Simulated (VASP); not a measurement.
# Be3N2 (P6_3/mmc) in VASP: single point with LDA

Aim: the single point of Be3N2 with LDA.

All numbers are computed with VASP 6.6.1; they aren't measurements. Logs are shortened: lines on timing, memory, paths and dates and some standing lists are left out, and cuts for length are marked.

## 1. The cell of the first run

It takes space group P6_3/mmc (No. 194, hexagonal). The conventional cell has a = 2.811 Å, b = 2.811 Å, c = 9.611 Å, α = 90.00°, β = 90.00°, γ = 120.00°. Within 2.4 Å of Be (site symmetry 3m) lie 4 N at 1.65 to 1.79 Å and 6 Be at 2.21 to 2.32 Å. Be (site symmetry -6m2) has 3 N at 1.62 Å within 2.2 Å. Within 2.5 Å of N (site symmetry -3m) lie 8 Be at 1.79 to 2.40 Å. N (site symmetry -6m2) has 5 Be at 1.62 to 1.65 Å within 2.2 Å.

## 2. Single point, LDA

INCAR

```
  PREC = Accurate
  ENCUT = 600
  EDIFF = 1E-6
  ISMEAR = 0
  SIGMA = 0.02
  LREAL = F
  LASPH = T
  NELM = 120
  ALGO = Normal
  ISIF = 2
  LWAVE = F
  LCHARG = F
  NBANDS = 27
  GGA_COMPAT = F
```

KPOINTS

```
regular mesh
0
Gamma
  15 15 4
```

POSCAR

```
Be3N2
1.0
    2.8111389924     -0.0000000029      0.0000000000
   -1.4055694937      2.4345177824      0.0000000000
    0.0000000000      0.0000000000      9.6113217467
Be N
6 4
Direct
    0.3333333333      0.6666666667      0.0780892389
    0.6666666667      0.3333333333      0.5780892389
    0.6666666667      0.3333333333      0.9219107611
    0.3333333333      0.6666666667      0.4219107611
    0.0000000000      0.0000000000      0.2500000000
    0.0000000000      0.0000000000      0.7500000000
    0.0000000000      0.0000000000      0.0000000000
    0.0000000000      0.0000000000      0.5000000000
    0.3333333333      0.6666666667      0.2500000000
    0.6666666667      0.3333333333      0.7500000000
```

Potentials or basis: VASP PAW LDA potentials, release 64 (Be, N).

Launch:

```
cat potpaw_LDA.64/Be/POTCAR potpaw_LDA.64/N/POTCAR > POTCAR
mpirun -np 1 vasp_std > vasp.out
```

OUTCAR:

```text
PREC = Accurate
   ENCUT = 600
   EDIFF = 1E-6
   ISMEAR = 0
   LREAL = F
   LASPH = T
   NELM = 120
   ISIF = 2

 ion  position               nearest neighbor table
   1  0.333  0.667  0.078-   9 1.65   7 1.79   7 1.79   7 1.79   3 2.21   3 2.21   3 2.21   5 2.32
                             5 2.32   5 2.32
   2  0.667  0.333  0.578-  10 1.65   8 1.79   8 1.79   8 1.79   4 2.21   4 2.21   4 2.21   6 2.32
                             6 2.32   6 2.32
   3  0.667  0.333  0.922-  10 1.65   7 1.79   7 1.79   7 1.79   1 2.21   1 2.21   1 2.21   6 2.32
                             6 2.32   6 2.32
   4  0.333  0.667  0.422-   9 1.65   8 1.79   8 1.79   8 1.79   2 2.21   2 2.21   2 2.21   5 2.32
                             5 2.32   5 2.32
   5  0.000  0.000  0.250-   9 1.62   9 1.62   9 1.62   1 2.32   4 2.32   4 2.32   1 2.32   4 2.32
                             1 2.32
   6  0.000  0.000  0.750-  10 1.62  10 1.62  10 1.62   2 2.32   3 2.32   3 2.32   2 2.32   3 2.32
                             2 2.32
   7  0.000  0.000  0.000-   1 1.79   3 1.79   1 1.79   3 1.79   3 1.79   1 1.79
   8  0.000  0.000  0.500-   2 1.79   4 1.79   4 1.79   2 1.79   2 1.79   4 1.79
   9  0.333  0.667  0.250-   5 1.62   5 1.62   5 1.62   1 1.65   4 1.65
  10  0.667  0.333  0.750-   6 1.62   6 1.62   6 1.62   2 1.65   3 1.65

  LATTYP: Found a hexagonal cell.
 ALAT       =     2.8111389924
 C/A-ratio  =     3.4190133511

  Lattice vectors:

 A1 = (   2.8111389924,  -0.0000000029,   0.0000000000)
 A2 = (  -1.4055694937,   2.4345177824,   0.0000000000)
 A3 = (   0.0000000000,   0.0000000000,   9.6113217467)

Analysis of symmetry for initial positions (statically):
=====================================================================
 Subroutine PRICEL returns:
 Original cell was already a primitive cell.

 Routine SETGRP: Setting up the symmetry group for a
 hexagonal supercell.

 Subroutine GETGRP returns: Found 24 space group operations
 (whereof 12 operations were pure point group operations)
 out of a pool of 24 trial point group operations.

The static configuration has the point symmetry D_3d.
 The point group associated with its full space group is D_6h.

Analysis of symmetry for dynamics (positions and initial velocities):
=====================================================================
 Subroutine PRICEL returns:
 Original cell was already a primitive cell.

 Routine SETGRP: Setting up the symmetry group for a
 hexagonal supercell.

 Subroutine GETGRP returns: Found 24 space group operations
 (whereof 12 operations were pure point group operations)
 out of a pool of 24 trial point group operations.

The dynamic configuration has the point symmetry D_3d.
 The point group associated with its full space group is D_6h.
[... 123 lines left out ...]
   POTIM  = 0.5000    time-step for ionic-motion
   TEBEG  =    0.0;   TEEND  =   0.0 temperature during run
   PSTRESS=    0.0 pullay stress
   NELECT =      32.0000    total number of electrons
   NUPDOWN=      -1.0000    fix difference up-down
   EMIN   =  10.00;   EMAX   =-10.00  energy-range for DOS
   EFERMI =   0.00;   METHOD = LEGACY
   ISMEAR =     0;   SIGMA  =   0.02  broadening in eV -4-tet -1-fermi 0-gaus
   EFERMI_NEDOS =   21; number of points for ismear=-14 and -15
   IALGO  =     38    algorithm
   IMIX   =      4    mixing-type and parameters
     AMIX     =   0.40;   BMIX     =  1.00
     AMIX_MAG =   1.60;   BMIX_MAG =  1.00
  volume/ion in A,a.u.               =       6.58        44.39
  Fermi-wavevector in a.u.,A,eV,Ry     =   1.287554  2.433124 22.555665  1.657795
  Thomas-Fermi vector in A             =   2.419561
   LORBIT       =      0    0 simple, 1 ext, 2 COOP (PROOUT), +10 PAW based schemes
   GGA     = CA    functional components
   LHFCALC =     F    Hartree Fock is set to
   AEXX    =    0.0000 exact exchange contribution
   IVDW    =     0    specifies the selected vdW correction
   LEPSILON=     F    determine dielectric tensor
   LRPA    =     F    only Hartree local field effects (RPA)
 non-spin polarized calculation
 Gauss-broadening in eV      SIGMA  =   0.02
  energy-cutoff  :      600.00
  volume of cell :       65.78
 maximum number of plane-waves:      2222
 NGX is ok and might be reduce to    24

 number of electron      31.9999997 magnetization

 Free energy of the ion-electron system (eV)
  ---------------------------------------------------
  ext. energy  EPLUGINS =         0.00000000
  ---------------------------------------------------
  free energy    TOTEN  =       -73.64233547 eV

  energy without entropy =      -73.64233547  energy(sigma->0) =      -73.64233547

 E-fermi :   6.1028     XC(G=0): -11.7287

 val. band max:        5.9824179333   @ k =   0.0000   0.0000   0.0000
 cond. band min:       9.3633348938   @ k =   0.4667  -0.0000   0.0000
 fundamental gap:      3.3809169606
 Fermi energy:         6.1028127210

 k-point     1 :       0.0000    0.0000    0.0000
  band No.  band energies     occupation
      1     -10.4688      2.00000
      2      -9.9399      2.00000
      3      -9.1534      2.00000
      4      -8.1785      2.00000
      5      -1.8422      2.00000
      6       0.5717      2.00000
[... 709 lines left out ...]
     26      17.9291      0.00000
     27      19.2941      0.00000

 [... further k-points ...]
[... 5 lines left out ...]
  --------------------------------------------------------------------------------------
  -------------------------------------------------------------------------------------
  Total        0.1803260      0.1803260      0.1435845     -0.0000000      0.0000000      0.0000000
  in kB        4.3922865      4.3922865      3.4973563     -0.0000000      0.0000000      0.0000000
  external PRESSURE =       4.0939764 kB  Pullay stress =       0.0000000 kB

 VOLUME and BASIS-vectors are now :
 -----------------------------------------------------------------------------
  energy-cutoff  :      600.00
  volume of cell :       65.78
      direct lattice vectors                 reciprocal lattice vectors
     2.811138992 -0.000000003  0.000000000     0.355727697  0.205379481  0.000000000
    -1.405569494  2.434517782  0.000000000     0.000000000  0.410758963  0.000000000
     0.000000000  0.000000000  9.611321747     0.000000000  0.000000000  0.104043963

 POSITION                                       TOTAL-FORCE (eV/Angst)
 -----------------------------------------------------------------------------------
      0.00000      1.62301      0.75054         0.000000      0.000000      0.010871
      1.40557      0.81151      5.55620        -0.000000     -0.000000      0.010871
      1.40557      0.81151      8.86078         0.000000     -0.000000     -0.010871
      0.00000      1.62301      4.05512         0.000000     -0.000000     -0.010871
      0.00000      0.00000      2.40283        -0.000000      0.000000      0.000000
      0.00000      0.00000      7.20849        -0.000000      0.000000      0.000000
      0.00000      0.00000      0.00000         0.000000      0.000000      0.000000
      0.00000      0.00000      4.80566         0.000000      0.000000      0.000000
      0.00000      1.62301      2.40283         0.000000     -0.000000      0.000000
      1.40557      0.81151      7.20849        -0.000000      0.000000     -0.000000
 -----------------------------------------------------------------------------------
    total drift:                               -0.000000      0.000000     -0.000000

  FREE ENERGIE OF THE ION-ELECTRON SYSTEM (eV)
  ---------------------------------------------------
  free  energy   TOTEN  =       -73.6423354686 eV

  energy  without entropy=      -73.6423354686  energy(sigma->0) =      -73.64233547
```

OSZICAR:

```text
N       E                     dE             d eps       ncg     rms          rms(c)
DAV:   1     0.973609060665E+02    0.97361E+02   -0.16804E+04  4374   0.124E+03
DAV:   2    -0.728758797029E+02   -0.17024E+03   -0.15745E+03  5691   0.242E+02
DAV:   3    -0.805214544410E+02   -0.76456E+01   -0.75962E+01  6076   0.512E+01
DAV:   4    -0.805787189251E+02   -0.57264E-01   -0.57187E-01  5748   0.477E+00
DAV:   5    -0.805792385784E+02   -0.51965E-03   -0.51938E-03  5971   0.447E-01    0.141E+01
DAV:   6    -0.739823049096E+02    0.65969E+01   -0.19104E+01  5278   0.233E+01    0.502E+00
DAV:   7    -0.737718933414E+02    0.21041E+00   -0.11179E+00  5860   0.582E+00    0.365E+00
DAV:   8    -0.736526203888E+02    0.11927E+00   -0.22459E-01  5358   0.271E+00    0.657E-01
DAV:   9    -0.736423293942E+02    0.10291E-01   -0.29127E-02  5908   0.102E+00    0.283E-01
DAV:  10    -0.736423359753E+02   -0.65811E-05   -0.36177E-03  5199   0.329E-01    0.129E-01
DAV:  11    -0.736423565490E+02   -0.20574E-04   -0.27464E-04  5761   0.107E-01    0.312E-02
DAV:  12    -0.736423347890E+02    0.21760E-04   -0.55423E-05  5805   0.580E-02    0.493E-03
DAV:  13    -0.736423356726E+02   -0.88356E-06   -0.12357E-05  5577   0.216E-02    0.333E-03
DAV:  14    -0.736423354686E+02    0.20394E-06   -0.49625E-07  3013   0.599E-03
   1 F= -.73642335E+02 E0= -.73642335E+02  d E =-.458713E-20
```

stdout:

```text
POSCAR found type information on POSCAR BeN
 POSCAR found :  2 types and      10 ions
 scaLAPACK will be used
 LDA part: xc-table for (Slater(with rela. corr.)+CA(PZ))
 , standard interpolation
 POSCAR, INCAR and KPOINTS ok, starting setup
 FFT: planning ... GRIDC
 FFT: planning ... GRID_SOFT
 FFT: planning ... GRID
 WAVECAR not read
 entering main loop
```

Run time: 2 min. Hardware: 1 thread of Intel Xeon (Emerald Rapids), shared host; peak memory 0.25 GiB.

Results:

```yaml
Free_energy: -73.6423 eV
Pressure: 0.4 GPa
Largest_force: 0.011 eV/Å
Band_gap_on_the_k_mesh: 3.38 eV (least direct gap 4.75 eV)
```

Forces on the atoms (eV/Å):
```
Be   0.000  0.000  0.011
Be   0.000  0.000  0.011
Be   0.000  0.000 -0.011
Be   0.000  0.000 -0.011
Be   0.000  0.000  0.000
Be   0.000  0.000  0.000
N    0.000  0.000  0.000
N    0.000  0.000  0.000
N    0.000  0.000  0.000
N    0.000  0.000  0.000
```
